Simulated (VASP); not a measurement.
Wanted: the native input for a VASP 6.6.1 run.

```
Task                   : single point
Functional             : PBEsol
Dispersion             : D4
Potentials or basis    : VASP PAW PBE potentials, release 64 (As)
Cutoff                 : 400 eV
k mesh                 : 12 × 12 × 1
Occupations            : gaussian, width 0.03 eV
Spin                   : no spin polarisation
Dipole correction      : yes
Further INCAR settings : ALGO = Normal; EDIFF = 1e-06; NBANDS = 12; NELMDL = -8
```

The structure of As lies in POSCAR:

```
As
1.0
    3.5256609947      0.0000000000      0.0000000000
   -1.7628304973      3.0533119865      0.0000000000
    0.0000000000      0.0000000000     26.6000000028
As
2
Direct
    0.3333333333      0.6666666667      0.2632802944
    0.6666666667      0.3333333333      0.3156670740
```

One way to write it, as run:

INCAR

```
ALGO = Normal ; DIPOL = 0.5 0.5 0.289
EDIFF = 1E-6 ; ENCUT = 400
GGA = PS ; GGA_COMPAT = False
IDIPOL = 3 ; ISIF = 2
ISMEAR = 0 ; IVDW = 13
LASPH = True ; LCHARG = False
LDIPOL = True ; LREAL = False
LWAVE = False ; NBANDS = 12
NELM = 120 ; NELMDL = -8
PREC = Accurate ; SIGMA = 0.03
```

KPOINTS

```
k-points
0
Gamma
  12 12 1
```

Potentials or basis: VASP PAW PBE potentials, release 64 (As).

The run is started by

```bash
$ cat potpaw_PBE.64/As/POTCAR > POTCAR
$ mpirun -np 1 vasp_std > vasp.out
```

Results of the run:

| Quantity | Value |
| --- | --- |
| Largest force | 0.119 eV/Å |
| Band gap on the k mesh | 1.43 eV (least direct gap 2.13 eV) |
| Dispersion energy per atom | -0.119 eV |

Caveat: the PAW data sets were made with another functional, which shifts forces and pressure a little.

It took 81 s on 1 thread of Intel(R) Xeon(R) Processor (Emerald Rapids), on a shared host, peak memory 0.3 GiB.
